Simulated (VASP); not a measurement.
# InGaRuS4 in VASP: single point with PBE

Aim: the single point of InGaRuS4 with PBE.

Everything below comes from runs of VASP 6.6.1. Logs are shortened: lines on timing, memory, paths and dates and some standing lists are left out, and cuts for length are marked.

### 1 The cell of the first run

The typed cell holds 7 atoms: a = 3.827 Å, b = 3.827 Å, c = 12.437 Å, α = 90.00°, β = 90.00°, γ = 120.00°.

### 2 Single point, PBE

INCAR reads:

```
SYSTEM = InGaRuS4
PREC = Accurate
ENCUT = 500
EDIFF = 1E-6
ISMEAR = 1
SIGMA = 0.016
LREAL = .FALSE.
LASPH = .TRUE.
NELM = 120
ALGO = Normal
ISIF = 2
LWAVE = .FALSE.
LCHARG = .FALSE.
GGA = PE
NBANDS = 41
GGA_COMPAT = .FALSE.
```

KPOINTS reads:

```
regular mesh
0
G
  8 8 2
  0 0 0
```

POSCAR reads:

```
InGaRuS4
1.0
    3.8265050000      0.0000000000      0.0000000000
   -1.9132520000      3.3138510000      0.0000000000
    0.0000000000      0.0000000000     12.4373620000
S Ga In Ru
4 1 1 1
Direct
    0.0000000000      0.0000000000      0.3420000000
    0.3333000000      0.6667000000      0.1020000000
    0.6667000000      0.3333000000      0.9230000000
    0.3333000000      0.6667000000      0.6110000000
    0.3333000000      0.6667000000      0.2860000000
    0.3333000000      0.6667000000      0.8040000000
    0.0000000000      0.0000000000      0.5370000000
```

Potentials or basis: VASP PAW PBE potentials, release 64 (S, Ga_d, In_d, Ru_pv).

The run is started by

```sh
cat potpaw_PBE.64/S/POTCAR potpaw_PBE.64/Ga_d/POTCAR potpaw_PBE.64/In_d/POTCAR potpaw_PBE.64/Ru_pv/POTCAR > POTCAR
mpirun -np 1 vasp_std > vasp.out
```

OUTCAR:

```text
SYSTEM = InGaRuS4
   PREC = Accurate
   ENCUT = 500
   EDIFF = 1E-6
   ISMEAR = 1
   LREAL = .FALSE.
   LASPH = .TRUE.
   NELM = 120
   ISIF = 2
   GGA = PE

 ion  position               nearest neighbor table
   1  0.000  0.000  0.342-   5 2.32   5 2.32   5 2.32   7 2.43
   2  0.333  0.667  0.102-   5 2.29
   3  0.667  0.333  0.923-   6 2.66   6 2.66   6 2.66
   4  0.333  0.667  0.611-   7 2.39   7 2.39   7 2.39   6 2.40
   5  0.333  0.667  0.286-   2 2.29   1 2.32   1 2.32   1 2.32
   6  0.333  0.667  0.804-   4 2.40   3 2.66   3 2.66   3 2.66
   7  0.000  0.000  0.537-   4 2.39   4 2.39   4 2.39   1 2.43

  LATTYP: Found a hexagonal cell.
 ALAT       =     3.8265050000
 C/A-ratio  =     3.2503190248

  Lattice vectors:

 A1 = (   3.8265050000,   0.0000000000,   0.0000000000)
 A2 = (  -1.9132520000,   3.3138510000,   0.0000000000)
 A3 = (   0.0000000000,   0.0000000000,  12.4373620000)

Analysis of symmetry for initial positions (statically):
=====================================================================
 Subroutine PRICEL returns:
 Original cell was already a primitive cell.

 Routine SETGRP: Setting up the symmetry group for a
 hexagonal supercell.

 Subroutine GETGRP returns: Found  2 space group operations
 (whereof  2 operations were pure point group operations)
 out of a pool of 24 trial point group operations.

The static configuration has the point symmetry C_1h.

Analysis of symmetry for dynamics (positions and initial velocities):
=====================================================================
 Subroutine PRICEL returns:
 Original cell was already a primitive cell.

 Routine SETGRP: Setting up the symmetry group for a
 hexagonal supercell.

 Subroutine GETGRP returns: Found  2 space group operations
 (whereof  2 operations were pure point group operations)
 out of a pool of 24 trial point group operations.

The dynamic configuration has the point symmetry C_1h.

 Subroutine INISYM returns: Found  2 space group operations
 (whereof  2 operations are pure point group operations),
 and found     1 'primitive' translations

----------------------------------------------------------------------------------------

                                     Primitive cell

  volume of cell :     157.7116

  direct lattice vectors                    reciprocal lattice vectors
     3.826505000  0.000000000  0.000000000     0.261335083  0.150881820  0.000000000
    -1.913252000  3.313851000  0.000000000     0.000000000  0.301763718  0.000000000
     0.000000000  0.000000000 12.437362000     0.000000000  0.000000000  0.080402902

  length of vectors
     3.826505000  3.826505150 12.437362000     0.301763730  0.301763718  0.080402902

  position of ions in fractional coordinates (direct lattice)
     0.000000000  0.000000000  0.342000000
     0.333300000  0.666700000  0.102000000
     0.666700000  0.333300000  0.923000000
     0.333300000  0.666700000  0.611000000
     0.333300000  0.666700000  0.286000000
     0.333300000  0.666700000  0.804000000
     0.000000000  0.000000000  0.537000000

  ion indices of the primitive-cell ions
   primitive index   ion index
                 1           1
                 2           2
                 3           3
                 4           4
                 5           5
                 6           6
                 7           7

----------------------------------------------------------------------------------------

 KPOINTS: regular mesh

Automatic generation of k-mesh.
 Grid dimensions read from file:
 generate k-points for:    8    8    2

 Generating k-lattice:

  Cartesian coordinates                     Fractional coordinates (reciprocal lattice)
     0.032666885  0.018860227  0.000000000     0.125000000  0.000000000  0.000000000
     0.000000000  0.037720465  0.000000000     0.000000000  0.125000000  0.000000000
     0.000000000  0.000000000  0.040201451     0.000000000  0.000000000  0.500000000

  Length of vectors
     0.037720466  0.037720465  0.040201451

  Shift w.r.t. Gamma in fractional coordinates (k-lattice)
     0.000000000  0.000000000  0.000000000

 Subroutine IBZKPT returns following result:
 ===========================================

 Found     42 irreducible k-points:

 Following reciprocal coordinates:
            Coordinates               Weight
  0.000000  0.000000  0.000000      1.000000
  0.125000 -0.000000  0.000000      4.000000
 -0.125000  0.125000  0.000000      2.000000
  0.250000 -0.000000  0.000000      4.000000
 -0.250000  0.250000  0.000000      2.000000
  0.375000  0.000000  0.000000      4.000000
[... 16 lines left out ...]
  0.125000 -0.000000  0.500000      4.000000
 -0.125000  0.125000  0.500000      2.000000
 [... further k-points ...]
   k-points           NKPTS =     42   k-points in BZ     NKDIM =     42   number of bands    NBANDS=     41
   number of dos      NEDOS =    301   number of ions     NIONS =      7
   total plane-waves  NPLWV =  75264
   dimension x,y,z NGX =    28 NGY =   28 NGZ =   96
   dimension x,y,z NGXF=    56 NGYF=   56 NGZF=  192
   ions per type =               4   1   1   1
   NGX,Y,Z   is equivalent  to a cutoff of  12.16, 12.16, 12.83 a.u.
   NGXF,Y,Z  is equivalent  to a cutoff of  24.33, 24.33, 25.66 a.u.
 SYSTEM =  InGaRuS4
   PREC   = accura    normal or accurate (medium, high low for compatibility)
   ISTART =      0    job   : 0-new  1-cont  2-samecut
   ICHARG =      2    charge: 1-file 2-atom 10-const
   ISPIN  =      1    spin polarized calculation?
   LNONCOLLINEAR =      F non collinear calculations
   LSORBIT =      F    spin-orbit coupling
   LASPH  =      T    aspherical Exc in radial PAW
   ENCUT  =  500.0 eV  36.75 Ry    6.06 a.u.   6.98  6.98 22.68*2*pi/ulx,y,z
   NELM   =    120;   NELMIN=  2; NELMDL= -5     # of ELM steps
   EDIFF  = 0.1E-05   stopping-criterion for ELM
   LREAL  =      F    real-space projection
   EDIFFG = 0.1E-04   stopping-criterion for IOM
   NSW    =      0    number of steps for IOM
   IBRION =     -1    ionic relax: 0-MD 1-quasi-New 2-CG
   NFREE  =      0    steps in history (QN), initial steepest desc. (CG)
   ISIF   =      2    stress and relaxation
   ISYM   =      2    0-nonsym 1-usesym 2-fastsym
   POTIM  = 0.5000    time-step for ionic-motion
   TEBEG  =    0.0;   TEEND  =   0.0 temperature during run
   PSTRESS=    0.0 pullay stress
   NELECT =      64.0000    total number of electrons
   NUPDOWN=      -1.0000    fix difference up-down
   EMIN   =  10.00;   EMAX   =-10.00  energy-range for DOS
   EFERMI =   0.00;   METHOD = LEGACY
   ISMEAR =     1;   SIGMA  =   0.02  broadening in eV -4-tet -1-fermi 0-gaus
   EFERMI_NEDOS =   21; number of points for ismear=-14 and -15
   IALGO  =     38    algorithm
   IMIX   =      4    mixing-type and parameters
     AMIX     =   0.40;   BMIX     =  1.00
     AMIX_MAG =   1.60;   BMIX_MAG =  1.00
  volume/ion in A,a.u.               =      22.53       152.04
  Fermi-wavevector in a.u.,A,eV,Ry     =   1.212031  2.290406 19.987211  1.469019
  Thomas-Fermi vector in A             =   2.347528
   LORBIT       =      0    0 simple, 1 ext, 2 COOP (PROOUT), +10 PAW based schemes
   GGA     = PE    functional components
   LHFCALC =     F    Hartree Fock is set to
   AEXX    =    0.0000 exact exchange contribution
   IVDW    =     0    specifies the selected vdW correction
   LEPSILON=     F    determine dielectric tensor
   LRPA    =     F    only Hartree local field effects (RPA)
 non-spin polarized calculation
 Methfessel and Paxton  Order N= 1 SIGMA  =   0.02
  energy-cutoff  :      500.00
  volume of cell :      157.71
 maximum number of plane-waves:      4030
   NGX = 13   NGY = 13   NGZ = 45

 number of electron      63.9999994 magnetization

 Free energy of the ion-electron system (eV)
  ---------------------------------------------------
  ext. energy  EPLUGINS =         0.00000000
  ---------------------------------------------------
  free energy    TOTEN  =       -31.07444876 eV

  energy without entropy =      -31.07439659  energy(sigma->0) =      -31.07443137

 E-fermi :   4.8386     XC(G=0):  -9.6351

 val. band max:        4.8337989091   @ k =   0.1250   0.1250   0.5000
 cond. band min:       4.8708204289   @ k =  -0.1250   0.2500   0.0000
 fundamental gap:      0.0370215198
 Fermi energy:         4.8386375001

 k-point     1 :       0.0000    0.0000    0.0000
  band No.  band energies     occupation
      1     -37.4848      2.00000
      2     -37.4845      2.00000
      3     -37.3868      2.00000
      4     -11.0897      2.00000
      5     -10.8524      2.00000
      6     -10.8523      2.00000
[... 33 lines left out ...]
     40       9.5588      0.00000
     41      10.2770      0.00000

 k-point     2 :       0.1250   -0.0000    0.0000
  band No.  band energies     occupation
      1     -37.4875      2.00000
      2     -37.4854      2.00000
      3     -37.3865      2.00000
      4     -11.1147      2.00000
      5     -10.8440      2.00000
      6     -10.8326      2.00000
[... 33 lines left out ...]
     40       9.5811      0.00000
     41      10.2140      0.00000

 k-point     3 :      -0.1250    0.1250    0.0000
  band No.  band energies     occupation
      1     -37.4877      2.00000
      2     -37.4852      2.00000
      3     -37.3865      2.00000
      4     -11.1147      2.00000
      5     -10.8440      2.00000
      6     -10.8326      2.00000
[... 33 lines left out ...]
     40       9.5808      0.00000
     41      10.2096      0.00000

 k-point     4 :       0.2500   -0.0000    0.0000
  band No.  band energies     occupation
      1     -37.4945      2.00000
      2     -37.4871      2.00000
      3     -37.3856      2.00000
      4     -11.1600      2.00000
      5     -10.8238      2.00000
      6     -10.8009      2.00000
[... 825 lines left out ...]
     40       9.5823      0.00000
     41      10.1974      0.00000

 k-point    23 :       0.1250   -0.0000    0.5000
  band No.  band energies     occupation
      1     -37.4875      2.00000
      2     -37.4854      2.00000
      3     -37.3865      2.00000
      4     -11.1148      2.00000
      5     -10.8440      2.00000
      6     -10.8326      2.00000
[... 33 lines left out ...]
     40       9.6126      0.00000
     41      10.0821      0.00000

 k-point    24 :      -0.1250    0.1250    0.5000
  band No.  band energies     occupation
      1     -37.4877      2.00000
      2     -37.4852      2.00000
      3     -37.3865      2.00000
      4     -11.1148      2.00000
      5     -10.8440      2.00000
      6     -10.8326      2.00000
[... 33 lines left out ...]
     40       9.6123      0.00000
     41      10.0821      0.00000

 [... further k-points ...]

------------------------ aborting loop because EDIFF is reached ----------------------------------------

  FORCE on cell =-STRESS in cart. coord.  units (eV):
  Direction    XX          YY          ZZ          XY          YZ          ZX
  --------------------------------------------------------------------------------------
  -------------------------------------------------------------------------------------
  Total       -4.3688022     -4.3697697     -1.1328911     -0.0008375      0.0009359     -0.0016210
  in kB      -44.3822613    -44.3920906    -11.5089372     -0.0085084      0.0095080     -0.0164677
  external PRESSURE =     -33.4277630 kB  Pullay stress =       0.0000000 kB

 VOLUME and BASIS-vectors are now :
 -----------------------------------------------------------------------------
  energy-cutoff  :      500.00
  volume of cell :      157.71
      direct lattice vectors                 reciprocal lattice vectors
     3.826505000  0.000000000  0.000000000     0.261335083  0.150881820  0.000000000
    -1.913252000  3.313851000  0.000000000     0.000000000  0.301763718  0.000000000
     0.000000000  0.000000000 12.437362000     0.000000000  0.000000000  0.080402902

 POSITION                                       TOTAL-FORCE (eV/Angst)
 -----------------------------------------------------------------------------------
      0.00000      0.00000      4.25358        -0.001474      0.000851      1.708385
     -0.00019      2.20934      1.26861         0.000068     -0.000039      1.223049
      1.91344      1.10451     11.47969        -0.000989      0.000571     -1.843589
     -0.00019      2.20934      7.59923         0.001263     -0.000729     -2.356902
     -0.00019      2.20934      3.55709         0.001430     -0.000826     -2.727731
     -0.00019      2.20934      9.99964         0.000894     -0.000516      2.630629
      0.00000      0.00000      6.67886        -0.001193      0.000689      1.366159
 -----------------------------------------------------------------------------------
    total drift:                                0.000000     -0.000001     -0.000898

  FREE ENERGIE OF THE ION-ELECTRON SYSTEM (eV)
  ---------------------------------------------------
  free  energy   TOTEN  =       -31.0744487557 eV

  energy  without entropy=      -31.0743965940  energy(sigma->0) =      -31.07443137
```

Wall time 4.2 min (1 thread of Intel Xeon (Emerald Rapids), shared host); peak memory 0.43 GiB.

Results:

- Free energy: -31.0744 eV
- Pressure: -3.3 GPa
- Largest force: 2.728 eV/Å
- Band gap on the k mesh: zero (bands 32 and 33 overlap by 0.47 eV)

Forces on the atoms (eV/Å):
```
S   -0.001  0.001  1.708
S    0.000  0.000  1.223
S   -0.001  0.001 -1.844
S    0.001 -0.001 -2.357
Ga   0.001 -0.001 -2.728
In   0.001 -0.001  2.631
Ru  -0.001  0.001  1.366
```

Stress tensor (GPa, compression positive):
```
-4.44  0.00  0.00
 0.00 -4.44  0.00
 0.00  0.00 -1.15
```

Caveat: the cell stands under tension; spin-orbit coupling is left out, which moves the levels of the heavy elements; forces of over 1 eV/Å act on the atoms, so gaps and moduli don't describe the material at rest.

The gap in the log of VASP goes by the Fermi energy; the results here count the filled bands.